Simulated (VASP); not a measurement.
Input of a VASP 6.6.1 run:

Contents of INCAR:

```
SYSTEM = H2CO
PREC = Accurate
ENCUT = 520
EDIFF = 1E-6
ISMEAR = 0
SIGMA = 0.1
LREAL = .False.
LASPH = .True.
NELM = 60
ALGO = Normal
ISIF = 2
LWAVE = .False.
LCHARG = .True.
LDIPOL = .True.
IDIPOL = 3
DIPOL = 0.5 0.5 0.672
GGA = PE
IVDW = 12
LELF = .True.
LVHAR = .True.
LVACPOTAV = .True.
NBANDS = 14
```

Contents of KPOINTS:

```
regular mesh
0
Gamma
  4 4 1
  0 0 0
```

Contents of POSCAR:

```
H2CO
1.0
    6.3878118647      0.0000000000      0.0000000000
   -3.1939059323      5.5320073494      0.0000000000
    0.0000000000      0.0000000000     24.5195331839
C O H
1 1 2
Direct
    0.2391583100      0.8254837132      0.6626817879
    0.2856782841      0.6257129295      0.6511078195
    0.4191537428      0.9839716361      0.6769611467
    0.1236691298      0.7833276528      0.6986540843
```

Potentials or basis: VASP PAW PBE potentials, release 64 (C, O, H).

Command:

```bash
$ cat potpaw_PBE.64/C/POTCAR potpaw_PBE.64/O/POTCAR potpaw_PBE.64/H/POTCAR > POTCAR
$ mpirun -np 1 vasp_std > vasp.out
```

(1) Predict the gap between the frontier levels.

(2) What does it give for the largest force?

(3) What does it give for the dispersion energy per atom?

Results:

(1) 1.13 eV (least direct gap 1.14 eV).

(2) 9.689 eV/Å.

(3) -0.009 eV.

The PBE+D3(BJ) single point behind this (4 atoms in its input) needed 2.7 min of wall time on one MPI rank of Intel Xeon 6975P-C (Granite Rapids). The host was shared with other jobs, which can slow a run.
